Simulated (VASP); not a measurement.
# AlN (P6_3mc) in VASP: relaxation of cell and atoms with PBE

Aim: the relaxation of cell and atoms of AlN with PBE.

Everything below comes from runs of VASP 6.6.1. Logs are shortened: lines on timing, memory, paths and dates and some standing lists are left out, and cuts for length are marked.

## Step 1: The cell of the first run

It takes space group P6_3mc (No. 186, hexagonal). Conventional cell: a = 3.112 Å, b = 3.112 Å, c = 4.982 Å, α = 90.00°, β = 90.00°, γ = 120.00°. Within 2.5 Å of Al (site symmetry 3m) lie 4 N at 1.89 to 1.90 Å. Within 2.5 Å of N (site symmetry 3m) lie 4 Al at 1.89 to 1.90 Å.

## Step 2: Relaxation of cell and atoms, PBE

INCAR

```
SYSTEM = AlN
  ALGO = Normal
  EDIFF = 1E-7
  EDIFFG = -0.01
  ENCUT = 600
  GGA = PE
  GGA_COMPAT = .False.
  IBRION = 2
  ISIF = 3
  ISMEAR = 0
  LASPH = .True.
  LCHARG = .False.
  LREAL = .False.
  LWAVE = .False.
  NELM = 120
  NELMIN = 4
  NSW = 80
  PREC = Accurate
  SIGMA = 0.01
```

KPOINTS

```
k-points
0
Gamma
  6 6 4
  0 0 0
```

POSCAR

```
AlN
1.0
    1.5560000000     -2.6950710566      0.0000000000
    1.5560000000      2.6950710566      0.0000000000
    0.0000000000      0.0000000000      4.9820000000
Al N
2 2
Direct
    0.3333333333      0.6666666667      0.0000000000
    0.6666666667      0.3333333333      0.5000000000
    0.3333333333      0.6666666667      0.3820000000
    0.6666666667      0.3333333333      0.8820000000
```

Potentials or basis: VASP PAW PBE potentials, release 64 (Al, N).

On the command line:

```bash
$ cat potpaw_PBE.64/Al/POTCAR potpaw_PBE.64/N/POTCAR > POTCAR
$ mpirun -np 1 vasp_std > vasp.out
```

OUTCAR:

```text
SYSTEM = AlN
   EDIFF = 1E-7
   EDIFFG = -0.01
   ENCUT = 600
   GGA = PE
   IBRION = 2
   ISIF = 3
   ISMEAR = 0
   LASPH = .True.
   LREAL = .False.
   NELM = 120
   NELMIN = 4
   NSW = 80
   PREC = Accurate

 ion  position               nearest neighbor table
   1  0.333  0.667  0.000-   4 1.89   4 1.89   4 1.89   3 1.90   2 3.07   2 3.07   2 3.07   2 3.07
                             2 3.07   2 3.07
   2  0.667  0.333  0.500-   3 1.89   3 1.89   3 1.89   4 1.90   1 3.07   1 3.07   1 3.07   1 3.07
                             1 3.07   1 3.07
   3  0.333  0.667  0.382-   2 1.89   2 1.89   2 1.89   1 1.90
   4  0.667  0.333  0.882-   1 1.89   1 1.89   1 1.89   2 1.90

  LATTYP: Found a hexagonal cell.
 ALAT       =     3.1120000000
 C/A-ratio  =     1.6008997429

  Lattice vectors:

 A1 = (   1.5560000000,  -2.6950710566,   0.0000000000)
 A2 = (   1.5560000000,   2.6950710566,   0.0000000000)
 A3 = (   0.0000000000,   0.0000000000,   4.9820000000)

Analysis of symmetry for initial positions (statically):
=====================================================================
 Subroutine PRICEL returns:
 Original cell was already a primitive cell.

 Routine SETGRP: Setting up the symmetry group for a
 hexagonal supercell.

 Subroutine GETGRP returns: Found 12 space group operations
 (whereof  6 operations were pure point group operations)
 out of a pool of 24 trial point group operations.

The static configuration has the point symmetry C_3v.
 The point group associated with its full space group is C_6v.

Analysis of symmetry for dynamics (positions and initial velocities):
=====================================================================
 Subroutine PRICEL returns:
 Original cell was already a primitive cell.

 Routine SETGRP: Setting up the symmetry group for a
 hexagonal supercell.

 Subroutine GETGRP returns: Found 12 space group operations
 (whereof  6 operations were pure point group operations)
 out of a pool of 24 trial point group operations.

The dynamic configuration has the point symmetry C_3v.
 The point group associated with its full space group is C_6v.

 Subroutine INISYM returns: Found 12 space group operations
 (whereof  6 operations are pure point group operations),
 and found     1 'primitive' translations

----------------------------------------------------------------------------------------

                                     Primitive cell

  volume of cell :      41.7843

  direct lattice vectors                    reciprocal lattice vectors
     1.556000000 -2.695071057  0.000000000     0.321336761 -0.185523865  0.000000000
     1.556000000  2.695071057  0.000000000     0.321336761  0.185523865  0.000000000
     0.000000000  0.000000000  4.982000000     0.000000000  0.000000000  0.200722601

  length of vectors
     3.112000000  3.112000000  4.982000000     0.371047731  0.371047731  0.200722601

  position of ions in fractional coordinates (direct lattice)
     0.333333333  0.666666667  0.000000000
     0.666666667  0.333333333  0.500000000
     0.333333333  0.666666667  0.382000000
     0.666666667  0.333333333  0.882000000

  ion indices of the primitive-cell ions
   primitive index   ion index
                 1           1
                 2           2
                 3           3
                 4           4

----------------------------------------------------------------------------------------

 KPOINTS: k-points

Automatic generation of k-mesh.
 Grid dimensions read from file:
 generate k-points for:    6    6    4

 Generating k-lattice:

  Cartesian coordinates                     Fractional coordinates (reciprocal lattice)
     0.053556127 -0.030920644  0.000000000     0.166666667 -0.000000000  0.000000000
     0.053556127  0.030920644  0.000000000    -0.000000000  0.166666667  0.000000000
     0.000000000  0.000000000  0.050180650     0.000000000  0.000000000  0.250000000

  Length of vectors
     0.061841288  0.061841288  0.050180650

  Shift w.r.t. Gamma in fractional coordinates (k-lattice)
     0.000000000  0.000000000  0.000000000

 Subroutine IBZKPT returns following result:
 ===========================================

 Found     21 irreducible k-points:

 Following reciprocal coordinates:
            Coordinates               Weight
  0.000000  0.000000  0.000000      1.000000
  0.166667  0.000000  0.000000      6.000000
  0.333333  0.000000  0.000000      6.000000
  0.500000  0.000000  0.000000      3.000000
  0.166667  0.166667  0.000000      6.000000
  0.333333  0.166667  0.000000     12.000000
[... 13 lines left out ...]
  0.333333  0.166667  0.500000     12.000000
  0.333333  0.333333  0.500000      2.000000
   k-points           NKPTS =     21   k-points in BZ     NKDIM =     21   number of bands    NBANDS=     12
   number of dos      NEDOS =    301   number of ions     NIONS =      4
   total plane-waves  NPLWV =  31360
   dimension x,y,z NGX =    28 NGY =   28 NGZ =   40
   dimension x,y,z NGXF=    56 NGYF=   56 NGZF=   80
   ions per type =               2   2
   NGX,Y,Z   is equivalent  to a cutoff of  14.96, 14.96, 13.35 a.u.
   NGXF,Y,Z  is equivalent  to a cutoff of  29.92, 29.92, 26.70 a.u.
 SYSTEM =  AlN
   PREC   = accura    normal or accurate (medium, high low for compatibility)
   ISTART =      0    job   : 0-new  1-cont  2-samecut
   ICHARG =      2    charge: 1-file 2-atom 10-const
   ISPIN  =      1    spin polarized calculation?
   LNONCOLLINEAR =      F non collinear calculations
   LSORBIT =      F    spin-orbit coupling
   LASPH  =      T    aspherical Exc in radial PAW
   ENCUT  =  600.0 eV  44.10 Ry    6.64 a.u.   6.22  6.22  9.95*2*pi/ulx,y,z
   NELM   =    120;   NELMIN=  4; NELMDL= -5     # of ELM steps
   EDIFF  = 0.1E-06   stopping-criterion for ELM
   LREAL  =      F    real-space projection
   EDIFFG = -.1E-01   stopping-criterion for IOM
   NSW    =     80    number of steps for IOM
   IBRION =      2    ionic relax: 0-MD 1-quasi-New 2-CG
   NFREE  =      1    steps in history (QN), initial steepest desc. (CG)
   ISIF   =      3    stress and relaxation
   ISYM   =      2    0-nonsym 1-usesym 2-fastsym
   POTIM  = 0.5000    time-step for ionic-motion
   TEBEG  =    0.0;   TEEND  =   0.0 temperature during run
   PSTRESS=    0.0 pullay stress
   NELECT =      16.0000    total number of electrons
   NUPDOWN=      -1.0000    fix difference up-down
   EMIN   =  10.00;   EMAX   =-10.00  energy-range for DOS
   EFERMI =   0.00;   METHOD = LEGACY
   ISMEAR =     0;   SIGMA  =   0.01  broadening in eV -4-tet -1-fermi 0-gaus
   EFERMI_NEDOS =   21; number of points for ismear=-14 and -15
   IALGO  =     38    algorithm
   IMIX   =      4    mixing-type and parameters
     AMIX     =   0.40;   BMIX     =  1.00
     AMIX_MAG =   1.60;   BMIX_MAG =  1.00
  volume/ion in A,a.u.               =      10.45        70.49
  Fermi-wavevector in a.u.,A,eV,Ry     =   1.188804  2.246514 19.228506  1.413255
  Thomas-Fermi vector in A             =   2.324926
   LORBIT       =      0    0 simple, 1 ext, 2 COOP (PROOUT), +10 PAW based schemes
   GGA     = PE    functional components
   LHFCALC =     F    Hartree Fock is set to
   AEXX    =    0.0000 exact exchange contribution
   IVDW    =     0    specifies the selected vdW correction
   LEPSILON=     F    determine dielectric tensor
   LRPA    =     F    only Hartree local field effects (RPA)
 conjugate gradient relaxation of ions
 non-spin polarized calculation
 Gauss-broadening in eV      SIGMA  =   0.01
  energy-cutoff  :      600.00
  volume of cell :       41.78
 maximum number of plane-waves:      1412
 NGX is ok and might be reduce to    28

--------------------------------------- Ionic step        1  -------------------------------------------

 number of electron      15.9999999 magnetization

 Free energy of the ion-electron system (eV)
  ---------------------------------------------------
  ext. energy  EPLUGINS =         0.00000000
  ---------------------------------------------------
  free energy    TOTEN  =       -29.77390832 eV

  energy without entropy =      -29.77390832  energy(sigma->0) =      -29.77390832

------------------------ aborting loop because EDIFF is reached ----------------------------------------

  FORCE on cell =-STRESS in cart. coord.  units (eV):
  Direction    XX          YY          ZZ          XY          YZ          ZX
  --------------------------------------------------------------------------------------
  -------------------------------------------------------------------------------------
  Total        0.8812943      0.8812943      0.8844680      0.0000000      0.0000000      0.0000000
  in kB       33.7923197     33.7923197     33.9140127      0.0000000      0.0000000      0.0000000
  external PRESSURE =      33.8328841 kB  Pullay stress =       0.0000000 kB
[... 99 lines left out ...]
  energy  without entropy=      -29.7812446162  energy(sigma->0) =      -29.78124462

--------------------------------------- Ionic step        4  -------------------------------------------

 number of electron      15.9999999 magnetization

 Free energy of the ion-electron system (eV)
  ---------------------------------------------------
  ext. energy  EPLUGINS =         0.00000000
  ---------------------------------------------------
  free energy    TOTEN  =       -29.78128021 eV

  energy without entropy =      -29.78128021  energy(sigma->0) =      -29.78128021

 E-fermi :   6.0923     XC(G=0): -10.8357

 val. band max:        5.9905208025   @ k =   0.0000   0.0000   0.0000
 cond. band min:      10.0460657011   @ k =   0.0000   0.0000   0.0000
 fundamental gap:      4.0555448986
 Fermi energy:         6.0922688695

 k-point     1 :       0.0000    0.0000    0.0000
  band No.  band energies     occupation
      1      -9.0960      2.00000
      2      -7.0048      2.00000
      3       0.0721      2.00000
      4       5.1344      2.00000
      5       5.1344      2.00000
      6       5.7791      2.00000
      7       5.7791      2.00000
      8       5.9905      2.00000
      9      10.0461      0.00000
     10      12.5053      0.00000
     11      16.4628      0.00000
     12      17.0194      0.00000
[... 329 lines left out ...]
  FREE ENERGIE OF THE ION-ELECTRON SYSTEM (eV)
  ---------------------------------------------------
  free  energy   TOTEN  =       -29.7812802138 eV

  energy  without entropy=      -29.7812802138  energy(sigma->0) =      -29.78128021

 reached required accuracy - stopping structural energy minimisation
```

Run time: 34 s. Hardware: 1 thread of Intel Xeon 8481C, shared host; peak memory 0.17 GiB.

What came out:

```yaml
Free_energy: -29.7813 eV
Relaxed_volume: 10.62 Å³/atom
Relaxed_cell: a = 3.129 Å, b = 3.129 Å, c = 5.013 Å, α = 90.00°, β = 90.00°, γ = 120.00°
Space_group_after_relaxing_to_0.1_Å: P6_3mc (No. 186)
Energy_gained_by_relaxing: 1.8 meV/atom
Ionic_steps: 4
Pressure_after_relaxing: 0.0 GPa
Largest_force_after_relaxing: 0.008 eV/Å
Band_gap_on_the_k_mesh: 4.06 eV
```

Forces on the atoms (eV/Å):
```
Al   0.000  0.000  0.008
Al   0.000  0.000  0.008
N    0.000  0.000 -0.008
N    0.000  0.000 -0.008
```

The path:
```
step  energy change (eV)  largest force (eV/Å)  pressure (GPa)  volume (Å³)
   1              0.0000                0.0053            3.38        41.78
   2             -0.0016                0.0115           -2.82        43.13
   3             -0.0073                0.0086            0.00        42.49
   4             -0.0074                0.0081            0.00        42.49
```

Final structure:
```yaml
crystal:
  lattice:
    - [1.56434, -2.70951, 0.00000]
    - [1.56434, 2.70951, 0.00000]
    - [0.00000, 0.00000, 5.01271]
  atoms:
    - { symbol: Al, position: [0.33333, 0.66667, 0.00010] }
    - { symbol: Al, position: [0.66667, 0.33333, 0.50010] }
    - { symbol: N, position: [0.33333, 0.66667, 0.38190] }
    - { symbol: N, position: [0.66667, 0.33333, 0.88190] }
```
